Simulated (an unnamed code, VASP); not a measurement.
**CdP2C in VASP and in the unnamed code**

POSCAR

```
CdP2C
1.0
    3.2714596920      0.0000000000      0.0000000000
    0.0000000000      3.2714596920      0.0000000000
    0.0000000000      0.0000000000      5.9115106705
Cd P C
1 2 1
Direct
    0.0000000000      0.0000000000      0.0000000000
    0.0000000000      0.5000000000      0.3265445503
    0.5000000000      0.0000000000      0.6734554497
    0.5000000000      0.5000000000      0.5000000000
```

Contents of INCAR.step1:

```
ALGO = Normal
EDIFF = 1E-5
ENCUT = 770
GGA = PE
GGA_COMPAT = F
ISMEAR = -1
LASPH = T
LCHARG = F
LREAL = F
LWAVE = T
NBANDS = 25
NELM = 120
PREC = Accurate
SIGMA = 0.02
```

INCAR.step2

```
ALGO = Normal
EDIFF = 1E-6
ENCUT = 770
GGA_COMPAT = F
ISIF = 2
ISMEAR = -1
ISTART = 1
LASPH = T
LCHARG = F
LMIXTAU = T
LREAL = F
LWAVE = F
METAGGA = R2SCAN
NBANDS = 25
NELM = 120
PREC = Accurate
SIGMA = 0.02
```

The input KPOINTS:

```
k-points
0
Gamma
  6 6 4
```

Input for the unnamed code:

```yaml
crystal:
  lattice:
    - [3.271459692, 0.0, 0.0]
    - [0.0, 3.271459692, 0.0]
    - [0.0, 0.0, 5.9115106705]
  atoms:
    - { symbol: Cd, position: [0.0, 0.0, 0.0] }
    - { symbol: P, position: [0.0, 0.5, 0.3265445503] }
    - { symbol: C, position: [0.5, 0.5, 0.5] }
    - { symbol: P, position: [0.5, 0.0, 0.6734554497] }
kpoints:
  mp_grid: { grid: [6, 6, 4] }
hamiltonian:
  xc: r2scan
scf:
  occupations: { method: fermi_dirac, width: 0.02 }
  n_extra_bands: 5
output:
  forces: true
  stress: true
  eigenvalues: true
```

Alike in both runs: task single point; functional r2SCAN; k mesh 6 × 6 × 4; occupations fermi-dirac, width 0.02 eV; no spin polarisation.

|  | VASP | unnamed code |
| --- | --- | --- |
| version | VASP 6.6.1 | unnamed code |
| potentials or method | VASP PAW PBE potentials, release 64 (Cd_sv_GW, P, C) | plane waves, PAW |
| plane-wave cutoff (eV) | 770 | 500 |
| valence electrons in the cell | 34 | 34 |

The unnamed code gave:

```
pressure (GPa)                     : 3.3
rms of the force components (eV/Å) : 0.058
```

**Question.** Estimate VASP's values.

**Answer.** Pressure (GPa): 2.9; rms of the force components (eV/Å): 0.068.

VASP's potentials were made for PBE, not for r2SCAN.

Cost of the runs:

- unnamed code: 5.3 s of wall time on 2 threads of an Arm Neoverse V1, started by `dft run input.yaml --threads 2 --pin off --max-ram 2764MiB --backend cpu --events-out ev --progress --plain --runs-dir out`.

Each run was timed once on a host shared with other jobs, which can slow it. A run may also have computed things that aren't shown. The unnamed code was a development build. These times show the scale of the cost.
